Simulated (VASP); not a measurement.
Write the native input for VASP 6.6.1 that does the following.

```
Task                   : single point
Functional             : PBE
Potentials or basis    : VASP PAW PBE potentials, release 64 (Cs_sv)
Cutoff                 : 520 eV
k mesh                 : 10 × 10 × 10
Occupations            : fermi-dirac, width 0.05 eV
Spin                   : no spin polarisation
Dipole correction      : no
Further INCAR settings : ALGO = Normal; EDIFF = 1e-06; NBANDS = 10
```

The structure of Cs lies in POSCAR:

```
Cs
1.0
    0.0000000000      3.8769736737      3.8769736737
    3.8769736737      0.0000000000      3.8769736737
    3.8769736737      3.8769736737      0.0000000000
Cs
1
Direct
    0.0000000000      0.0000000000      0.0000000000
```

This isn't the form of Cs at room conditions, which is bcc.

One way to write it, as run:

INCAR

```
ALGO = Normal ; EDIFF = 1E-6
ENCUT = 520 ; GGA = PE
ISIF = 2 ; ISMEAR = -1
LASPH = True ; LCHARG = False
LREAL = False ; LWAVE = False
NBANDS = 10 ; NELM = 100
PREC = Accurate ; SIGMA = 0.05
```

KPOINTS

```
k-points
0
Gamma
  10 10 10
```

Potentials or basis: VASP PAW PBE potentials, release 64 (Cs_sv).

Run with:

```console
$ cat potpaw_PBE.64/Cs_sv/POTCAR > POTCAR
$ mpirun -np 1 vasp_std > vasp.out
```

Results of the run:

```
Pressure               : 0.0 GPa
Band gap on the k mesh : zero (an odd number of electrons rules out a gap without spin polarisation)
```

Caveat: spin-orbit coupling is left out, which moves the levels of the heavy elements.

Run time: 54 s on 1 thread of Oxide Virtual Turin-like Processor, on a shared host, peak memory 0.22 GiB.
